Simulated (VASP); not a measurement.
Set up this calculation in VASP 6.6.1, as the native input.

```yaml
Task: single point
Functional: r2SCAN
Potentials_or_basis: VASP PAW PBE potentials, release 64 (Al, Ga_d, N)
Cutoff: 520 eV
k_mesh: 8 × 8 × 6
Occupations: gaussian, width 0.02 eV
Spin: no spin polarisation
Dipole_correction: no
Further_INCAR_settings: ALGO = Normal; EDIFF = 1e-06; NBANDS = 21
```

Crystal: AlGaN2.

```
Al Ga N
1.0
     3.01299    0.00000    0.00000
     0.00000    3.12627    0.00000
     0.00000    0.00000    4.52231
Al Ga N
1 1 2
Direct
  0.50000 0.50000 0.50236
  0.00000 0.00000 0.00295
  0.50000 0.00000 0.73700
  0.00000 0.50000 0.25769
```

One way to write it, as run:

POSCAR

```
AlGaN2
1.0
    3.0129853682      0.0000000000      0.0000000000
    0.0000000000      3.1262686225      0.0000000000
    0.0000000000      0.0000000000      4.5223077171
Al Ga N
1 1 2
Direct
    0.5000000000      0.5000000000      0.5023640375
    0.0000000000      0.0000000000      0.0029460647
    0.5000000000      0.0000000000      0.7369978755
    0.0000000000      0.5000000000      0.2576920223
```

INCAR.step1

```
PREC = Accurate
ENCUT = 520
ISMEAR = 0
SIGMA = 0.02
LREAL = False
LASPH = True
NELM = 100
NBANDS = 21
GGA = PE
ALGO = Normal
EDIFF = 1E-4
LWAVE = True
LCHARG = False
```

INCAR.step2

```
PREC = Accurate
ENCUT = 520
EDIFF = 1E-6
ISMEAR = 0
SIGMA = 0.02
LREAL = False
LASPH = True
NELM = 100
ALGO = Normal
ISIF = 2
LWAVE = False
LCHARG = False
METAGGA = R2SCAN
LMIXTAU = True
NBANDS = 21
ISTART = 1
```

KPOINTS

```
regular mesh
0
Gamma
  8 8 6
```

Potentials or basis: VASP PAW PBE potentials, release 64 (Al, Ga_d, N).

Command:

```bash
$ cat potpaw_PBE.64/Al/POTCAR potpaw_PBE.64/Ga_d/POTCAR potpaw_PBE.64/N/POTCAR > POTCAR
$ cp INCAR.step1 INCAR
$ mpirun -np 1 vasp_std > vasp.out
$ cp INCAR.step2 INCAR
$ mpirun -np 1 vasp_std > vasp.out
```

It gave:

```yaml
Pressure: 5.1 GPa
Largest_force: 0.104 eV/Å
Band_gap_on_the_k_mesh: 3.27 eV
```

Caveat: the stress differs along the axes, from 0 to 15 GPa; the PAW data sets were made with another functional, which shifts forces and pressure a little.

Wall time 5.2 min on 1 thread of Intel Xeon 8259CL, on a shared host, peak memory 0.23 GiB.
